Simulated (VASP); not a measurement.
# BaTe (R-3m) in VASP: single point with HSE06

Aim: the single point of BaTe with HSE06.

All numbers are computed with VASP 6.6.1; they aren't measurements. Logs are shortened: lines on timing, memory, paths and dates and some standing lists are left out, and cuts for length are marked.

### Step 1. The cell of the first run

It takes space group R-3m (No. 166, trigonal). The conventional cell has a = 4.996 Å, b = 4.996 Å, c = 12.420 Å, α = 90.00°, β = 90.00°, γ = 120.00°. Within 4.7 Å of Ba (site symmetry -3m) lie 6 Te at 3.55 Å. Within 4.7 Å of Te (site symmetry -3m) lie 6 Ba at 3.55 Å.

### Step 2. Single point, HSE06 (strain along [111] +1.5%)

The input, POSCAR:

```
BaTe
1.0
    0.0353238684      3.5677107110      3.5677107110
    3.5677107110      0.0353238684      3.5677107110
    3.5677107110      3.5677107110      0.0353238684
Ba Te
1 1
Direct
    0.0000000000      0.0000000000      0.0000000000
    0.5000000000      0.5000000000      0.5000000000
```

The input, INCAR.step1:

```
SYSTEM = BaTe
ALGO = Normal
EDIFF = 1E-5
ENCUT = 520
GGA = PE
ISIF = 2
ISMEAR = 0
LASPH = .TRUE.
LCHARG = .FALSE.
LREAL = .FALSE.
LWAVE = .TRUE.
NBANDS = 15
NELM = 100
PREC = Accurate
SIGMA = 0.01
```

The input, INCAR.step2:

```
SYSTEM = BaTe
ALGO = Normal
EDIFF = 1E-6
ENCUT = 520
GGA = PE
HFSCREEN = 0.2079
ISIF = 2
ISMEAR = 0
ISTART = 1
LASPH = .TRUE.
LCHARG = .FALSE.
LHFCALC = .TRUE.
LREAL = .FALSE.
LWAVE = .FALSE.
NBANDS = 15
NELM = 100
PREC = Accurate
PRECFOCK = Normal
SIGMA = 0.01
```

The input, KPOINTS:

```
k-points
0
G
  4 4 4
  0 0 0
```

Potentials or basis: VASP PAW PBE potentials, release 64 (Ba_sv, Te).

Started as:

```sh
> cat potpaw_PBE.64/Ba_sv/POTCAR potpaw_PBE.64/Te/POTCAR > POTCAR
> cp INCAR.step1 INCAR
> mpirun -np 1 vasp_std > vasp.out
> cp INCAR.step2 INCAR
> mpirun -np 1 vasp_std > vasp.out
```

OUTCAR:

```text
SYSTEM = BaTe
   EDIFF = 1E-6
   ENCUT = 520
   GGA = PE
   HFSCREEN = 0.2079
   ISIF = 2
   ISMEAR = 0
   ISTART = 1
   LASPH = .TRUE.
   LHFCALC = .TRUE.
   LREAL = .FALSE.
   NELM = 100
   PREC = Accurate
   PRECFOCK = Normal

 ion  position               nearest neighbor table
   1  0.000  0.000  0.000-   2 3.55   2 3.55   2 3.55   2 3.55   2 3.55   2 3.55
   2  0.500  0.500  0.500-   1 3.55   1 3.55   1 3.55   1 3.55   1 3.55   1 3.55

  LATTYP: Found a trigonal (rhomboedric) cell.
 ALAT       =     5.0456285248
 COS(alpha) =     0.5098759986

  Lattice vectors:

 A1 = (   0.0353238684,   3.5677107110,   3.5677107110)
 A2 = (   3.5677107110,   0.0353238684,   3.5677107110)
 A3 = (   3.5677107110,   3.5677107110,   0.0353238684)

Analysis of symmetry for initial positions (statically):
=====================================================================
 Subroutine PRICEL returns:
 Original cell was already a primitive cell.

 Routine SETGRP: Setting up the symmetry group for a
 trigonal (rhombohedral) supercell.

 Subroutine GETGRP returns: Found 12 space group operations
 (whereof 12 operations were pure point group operations)
 out of a pool of 12 trial point group operations.

The static configuration has the point symmetry D_3d.

Analysis of symmetry for dynamics (positions and initial velocities):
=====================================================================
 Subroutine PRICEL returns:
 Original cell was already a primitive cell.

 Routine SETGRP: Setting up the symmetry group for a
 trigonal (rhombohedral) supercell.

 Subroutine GETGRP returns: Found 12 space group operations
 (whereof 12 operations were pure point group operations)
 out of a pool of 12 trial point group operations.

The dynamic configuration has the point symmetry D_3d.

 Subroutine INISYM returns: Found 12 space group operations
 (whereof 12 operations are pure point group operations),
 and found     1 'primitive' translations

----------------------------------------------------------------------------------------

                                     Primitive cell

  volume of cell :      89.4748

  direct lattice vectors                    reciprocal lattice vectors
     0.035323868  3.567710711  3.567710711    -0.142244629  0.140850073  0.140850073
     3.567710711  0.035323868  3.567710711     0.140850073 -0.142244629  0.140850073
     3.567710711  3.567710711  0.035323868     0.140850073  0.140850073 -0.142244629

  length of vectors
     5.045628525  5.045628525  5.045628525     0.244767279  0.244767279  0.244767279

  position of ions in fractional coordinates (direct lattice)
     0.000000000  0.000000000  0.000000000
     0.500000000  0.500000000  0.500000000

  ion indices of the primitive-cell ions
   primitive index   ion index
                 1           1
                 2           2

----------------------------------------------------------------------------------------

 KPOINTS: k-points

Automatic generation of k-mesh.
 Grid dimensions read from file:
 generate k-points for:    4    4    4

 Generating k-lattice:

  Cartesian coordinates                     Fractional coordinates (reciprocal lattice)
    -0.035561157  0.035212518  0.035212518     0.250000000  0.000000000 -0.000000000
     0.035212518 -0.035561157  0.035212518     0.000000000  0.250000000 -0.000000000
     0.035212518  0.035212518 -0.035561157     0.000000000  0.000000000  0.250000000

  Length of vectors
     0.061191820  0.061191820  0.061191820

  Shift w.r.t. Gamma in fractional coordinates (k-lattice)
     0.000000000  0.000000000  0.000000000

 Subroutine IBZKPT returns following result:
 ===========================================

 Found     13 irreducible k-points:

 Following reciprocal coordinates:
            Coordinates               Weight
  0.000000  0.000000  0.000000      1.000000
  0.250000  0.000000  0.000000      6.000000
  0.500000  0.000000  0.000000      3.000000
  0.250000  0.250000 -0.000000      6.000000
  0.500000  0.250000 -0.000000     12.000000
 -0.250000  0.250000  0.000000      6.000000
  0.500000  0.500000 -0.000000      3.000000
  0.250000  0.250000  0.250000      2.000000
  0.500000  0.250000  0.250000      6.000000
 -0.250000  0.250000  0.250000      6.000000
  0.500000  0.500000  0.250000      6.000000
 -0.250000  0.500000  0.250000      6.000000
  0.500000  0.500000  0.500000      1.000000
   k-points           NKPTS =     13   k-points in BZ     NKDIM =     64   number of bands    NBANDS=     15
   number of dos      NEDOS =    301   number of ions     NIONS =      2
   total plane-waves  NPLWV =  64000
   dimension x,y,z NGX =    40 NGY =   40 NGZ =   40
   dimension x,y,z NGXF=    80 NGYF=   80 NGZF=   80
   ions per type =               1   1
   NGX,Y,Z   is equivalent  to a cutoff of  13.18, 13.18, 13.18 a.u.
   NGXF,Y,Z  is equivalent  to a cutoff of  26.36, 26.36, 26.36 a.u.
 SYSTEM =  BaTe
   PREC   = accura    normal or accurate (medium, high low for compatibility)
   ISTART =      1    job   : 0-new  1-cont  2-samecut
   ICHARG =      0    charge: 1-file 2-atom 10-const
   ISPIN  =      1    spin polarized calculation?
   LNONCOLLINEAR =      F non collinear calculations
   LSORBIT =      F    spin-orbit coupling
   LASPH  =      T    aspherical Exc in radial PAW
   ENCUT  =  520.0 eV  38.22 Ry    6.18 a.u.   9.38  9.38  9.38*2*pi/ulx,y,z
   NELM   =    100;   NELMIN=  2; NELMDL=  0     # of ELM steps
   EDIFF  = 0.1E-05   stopping-criterion for ELM
   LREAL  =      F    real-space projection
   EDIFFG = 0.1E-04   stopping-criterion for IOM
   NSW    =      0    number of steps for IOM
   IBRION =     -1    ionic relax: 0-MD 1-quasi-New 2-CG
   NFREE  =      0    steps in history (QN), initial steepest desc. (CG)
   ISIF   =      2    stress and relaxation
   ISYM   =      3    0-nonsym 1-usesym 2-fastsym
   POTIM  = 0.5000    time-step for ionic-motion
   TEBEG  =    0.0;   TEEND  =   0.0 temperature during run
   PSTRESS=    0.0 pullay stress
   NELECT =      16.0000    total number of electrons
   NUPDOWN=      -1.0000    fix difference up-down
   EMIN   =  10.00;   EMAX   =-10.00  energy-range for DOS
   EFERMI =   0.00;   METHOD = LEGACY
   ISMEAR =     0;   SIGMA  =   0.01  broadening in eV -4-tet -1-fermi 0-gaus
   EFERMI_NEDOS =   21; number of points for ismear=-14 and -15
   IALGO  =     38    algorithm
   IMIX   =      1    mixing-type and parameters
     AMIX     =   0.40;   BMIX     =  1.00
     AMIX_MAG =   1.60;   BMIX_MAG =  1.00
  volume/ion in A,a.u.               =      44.74       301.90
  Fermi-wavevector in a.u.,A,eV,Ry     =   0.922319  1.742930 11.574103  0.850673
  Thomas-Fermi vector in A             =   2.047833
   LORBIT       =      0    0 simple, 1 ext, 2 COOP (PROOUT), +10 PAW based schemes
   GGA     = PE    functional components
   LHFCALC =     T    Hartree Fock is set to
   PRECFOCK=normal    Normal, Fast or Accurate (Low or Medium for compatibility)
   ENCUT4O =  -1.0   cutoff for four orbital integrals eV
   NKREDX  =     1    reduce k-point grid by
   NKREDY  =     1    reduce k-point grid by
   NKREDZ  =     1    reduce k-point grid by
   AEXX    =    0.2500 exact exchange contribution
   HFSCREEN=    0.2079 screening length (either q_TF or 0.3 A-1)
   HFSCREENC=   0.2079 screening length for correlation (either q_TF or 0.3 A-1)
   ENCUTFOCK=  -1.0 apply spherical cutoff to Coloumb kernel
   IVDW    =     0    specifies the selected vdW correction
   LEPSILON=     F    determine dielectric tensor
   LRPA    =     F    only Hartree local field effects (RPA)
 non-spin polarized calculation
 Gauss-broadening in eV      SIGMA  =   0.01
  energy-cutoff  :      520.00
  volume of cell :       89.47
 maximum number of plane-waves:      2428
 NGX is ok and might be reduce to    40

 number of electron      16.0000000 magnetization

 Free energy of the ion-electron system (eV)
  ---------------------------------------------------
  ext. energy  EPLUGINS =         0.00000000
  ---------------------------------------------------
  free energy    TOTEN  =        -9.79769429 eV

  energy without entropy =       -9.79769429  energy(sigma->0) =       -9.79769429

 E-fermi :   1.6607     XC(G=0):  -6.7815

 val. band max:        1.5208878719   @ k =   0.0000   0.0000   0.0000
 cond. band min:       3.8308931300   @ k =   0.5000   0.5000  -0.0000
 fundamental gap:      2.3100052581
 Fermi energy:         1.6606525750

 k-point     1 :       0.0000    0.0000    0.0000
  band No.  band energies     occupation
      1     -27.5377      2.00000
      2     -11.6210      2.00000
      3     -11.6210      2.00000
      4     -11.6202      2.00000
      5      -8.7893      2.00000
      6       1.4687      2.00000
      7       1.5209      2.00000
      8       1.5209      2.00000
      9       4.9736      0.00000
     10       5.2415      0.00000
     11       5.3306      0.00000
     12       5.3306      0.00000
     13       5.8833      0.00000
     14       5.8833      0.00000
     15       9.3254      0.00000

 k-point     2 :       0.2500    0.0000    0.0000
  band No.  band energies     occupation
      1     -27.5316      2.00000
      2     -11.8389      2.00000
      3     -11.6259      2.00000
      4     -11.6231      2.00000
      5      -8.4127      2.00000
      6       0.1433      2.00000
      7       0.8271      2.00000
      8       0.8811      2.00000
      9       5.4022      0.00000
     10       5.9774      0.00000
     11       6.0660      0.00000
     12       6.9810      0.00000
     13       7.4026      0.00000
     14       7.4055      0.00000
     15      10.6432      0.00000
[... 167 lines left out ...]
      3     -11.7625      2.00000
      4     -11.7524      2.00000
      5      -8.3604      2.00000
      6       0.2163      2.00000
      7       0.4946      2.00000
      8       0.5132      2.00000
      9       5.8407      0.00000
     10       5.8555      0.00000
     11       7.1076      0.00000
     12       7.4480      0.00000
     13       8.2110      0.00000
     14      10.4055      0.00000
     15      10.4586      0.00000

 k-point    13 :       0.5000    0.5000    0.5000
  band No.  band energies     occupation
      1     -27.5264      2.00000
      2     -12.0192      2.00000
      3     -11.6269      2.00000
      4     -11.6269      2.00000
      5      -8.0540      2.00000
      6      -0.7865      2.00000
      7       0.4447      2.00000
      8       0.4447      2.00000
      9       6.3739      0.00000
     10       7.1179      0.00000
     11       7.3004      0.00000
     12       7.3004      0.00000
     13       9.2631      0.00000
     14       9.2631      0.00000
     15       9.7966      0.00000

------------------------ aborting loop because EDIFF is reached ----------------------------------------

  FORCE on cell =-STRESS in cart. coord.  units (eV):
  Direction    XX          YY          ZZ          XY          YZ          ZX
  --------------------------------------------------------------------------------------
  -------------------------------------------------------------------------------------
  Total       -0.2553920     -0.2553920     -0.2553920     -0.0707320     -0.0707320     -0.0707320
  in kB       -4.5731675     -4.5731675     -4.5731675     -1.2665597     -1.2665597     -1.2665597
  external PRESSURE =      -4.5731675 kB  Pullay stress =       0.0000000 kB

 VOLUME and BASIS-vectors are now :
 -----------------------------------------------------------------------------
  energy-cutoff  :      520.00
  volume of cell :       89.47
      direct lattice vectors                 reciprocal lattice vectors
     0.035323868  3.567710711  3.567710711    -0.142244629  0.140850073  0.140850073
     3.567710711  0.035323868  3.567710711     0.140850073 -0.142244629  0.140850073
     3.567710711  3.567710711  0.035323868     0.140850073  0.140850073 -0.142244629

 POSITION                                       TOTAL-FORCE (eV/Angst)
 -----------------------------------------------------------------------------------
      0.00000      0.00000      0.00000         0.000000     -0.000000     -0.000000
      3.58537      3.58537      3.58537         0.000000      0.000000      0.000000
 -----------------------------------------------------------------------------------
    total drift:                               -0.000000      0.000000      0.000000

  FREE ENERGIE OF THE ION-ELECTRON SYSTEM (eV)
  ---------------------------------------------------
  free  energy   TOTEN  =        -9.7976942870 eV

  energy  without entropy=       -9.7976942870  energy(sigma->0) =       -9.79769429
```

Run time: 9.7 min. Hardware: 1 thread of Intel Xeon 6975P-C (Granite Rapids), shared host; peak memory 0.36 GiB.

Results:

| Quantity | Value |
| --- | --- |
| Free energy | -9.7977 eV |
| Pressure | -0.5 GPa |
| Band gap on the k mesh | 2.31 eV (least direct gap 2.73 eV) |

Levels at points of the mesh, in eV from the valence-band top:
```csv
k point,band 6,band 7,band 8,band 9,band 10,band 11
"(0.00, 0.00, 0.00)",-0.05,0.00,0.00,3.45,3.72,3.81
"(0.50, 0.00, 0.00)",-2.30,-1.16,-1.10,4.83,5.59,5.82
"(0.50, 0.50, 0.00)",-1.26,-0.47,-0.42,2.31,5.28,5.29
"(0.50, 0.50, 0.50)",-2.31,-1.08,-1.08,4.85,5.60,5.78
```

Caveat: the cell differs from its parent crystal (strain along [111] +1.5%); the PAW data sets were made with another functional, which shifts forces and pressure a little; spin-orbit coupling is left out, which moves the levels of the heavy elements.
